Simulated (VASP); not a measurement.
A run of VASP 6.6.1:

Contents of INCAR:

```
SYSTEM = Si7GeO15
PREC = Accurate
ENCUT = 520
EDIFF = 1E-6
ISMEAR = -1
SIGMA = 0.01
LREAL = .False.
LASPH = .True.
NELM = 120
ALGO = Normal
ISIF = 2
LWAVE = .False.
LCHARG = .True.
GGA = PE
LELF = .True.
LVHAR = .True.
NELECT = 130.0
NBANDS = 83
GGA_COMPAT = .False.
```

KPOINTS

```
Automatic mesh
0
Gamma
  1 1 1
  0.25 0.25 0.25
```

Contents of POSCAR:

```
Si7GeO15
1.0
    0.0000000000      5.0813926900      7.0944098900
    5.0813926900      0.0000000000      7.0944098900
    5.0813926900      5.0813926900      0.0000000000
Si Ge O
7 1 15
Direct
    0.2940473555      0.1888232501      0.4888531686
    0.8091363666      0.6728756912      1.0039024127
    0.1234015597      0.6085884269      0.1826167103
    0.6940785106      0.0160649796      0.6224957847
    0.3744705841      0.8719881259      0.3039087914
    0.8926976962      0.3486885694      0.8233422818
   -0.0369554938      0.0310264594      0.2270994285
    0.4466881571      0.6062060392      0.7448548645
    0.1109237612      0.1931380330      0.6826571026
    0.6013714304      0.7115280418      0.1763993976
    0.9727514302      0.8284482746      0.2592824593
    0.4972365227      0.0629250780      0.5941621033
    0.9982255562      0.5783823891      1.1036027518
    0.1900443323      0.9734669573      0.1914125080
    0.7108986420      0.4705446535      0.6859630912
   -0.1571478701      0.2156585858      0.0425753434
    0.3218952236      0.7421597319      0.5411839099
    0.3688131896      0.0499411601      0.3334869902
    0.8871118157      0.5261001576      0.8547571049
    0.3198041637      0.6022544854      0.9966573672
    0.8129639776      0.1102147083      0.4526557830
    0.2306634371      0.4199450098      0.3721466953
    0.7555284511      0.8988779311      0.8424637718
```

Potentials or basis: VASP PAW PBE potentials, release 64 (Si, Ge_d, O).

Command:

```bash
$ cat potpaw_PBE.64/Si/POTCAR potpaw_PBE.64/Ge_d/POTCAR potpaw_PBE.64/O/POTCAR > POTCAR
$ mpirun -np 1 vasp_std > vasp.out
```

Hardware: 1 thread of Intel Xeon 8481C, with other jobs on the host.

Problem. Estimate the wall time of this run.

Solution. Run time: 4.6 min on 1 thread of Intel Xeon 8481C (shared host), peak memory 0.63 GiB. Counts: scf iterations 15, k points 4.
